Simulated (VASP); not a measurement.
Crystal: TiB.

```xyz
2
Lattice="0.0000 2.3150 2.3150 2.3150 0.0000 2.3150 2.3150 2.3150 0.0000" Properties=species:S:1:pos:R:3 pbc="T T T"
Ti    0.0000    0.0000    0.0000
B     2.3150    2.3150    2.3150
```

```yaml
Program: VASP 6.6.1
Task: relaxation of cell and atoms
Functional: PBE
Potentials_or_basis: VASP PAW PBE potentials, release 64 (Ti_sv, B)
Cutoff: 500 eV
k_mesh: 9 × 9 × 9
Occupations: fermi-dirac, width 0.1 eV
Spin: no spin polarisation
```

At the start: pressure -9.8 GPa; volume 12.41 Å³/atom.

Problem. How do energy, volume and symmetry change on relaxing?

Solution. Over 3 steps the energy falls by 25.0 meV/atom and the volume is 11.64 Å³/atom (-6.2 %); space group Fm-3m (No. 225, to 0.1 Å) before and after.

The path:
```
step  energy change (eV)  largest force (eV/Å)  pressure (GPa)  volume (Å³)
   1              0.0000                0.0000           -9.83        24.81
   2             -0.0203                0.0000            9.10        22.18
   3             -0.0500                0.0000           -0.05        23.27
```

Final structure:
```
CELL_PARAMETERS angstrom
0.00000 2.26613 2.26613
2.26613 0.00000 2.26613
2.26613 2.26613 0.00000
ATOMIC_POSITIONS crystal
Ti 0.00000 0.00000 0.00000
B 0.50000 0.50000 0.50000
```

Caveat: an odd number of electrons without spin polarisation forces a metal; a magnetic or distorted state may lie lower.

The PBE cell relaxation behind this (2 atoms in its input) needed 26 s (wall time) on one MPI rank of Intel Xeon (Emerald Rapids). Launch command: `mpirun -np 1 vasp_std > vasp.out`. The host was shared with other jobs, which can slow a run.
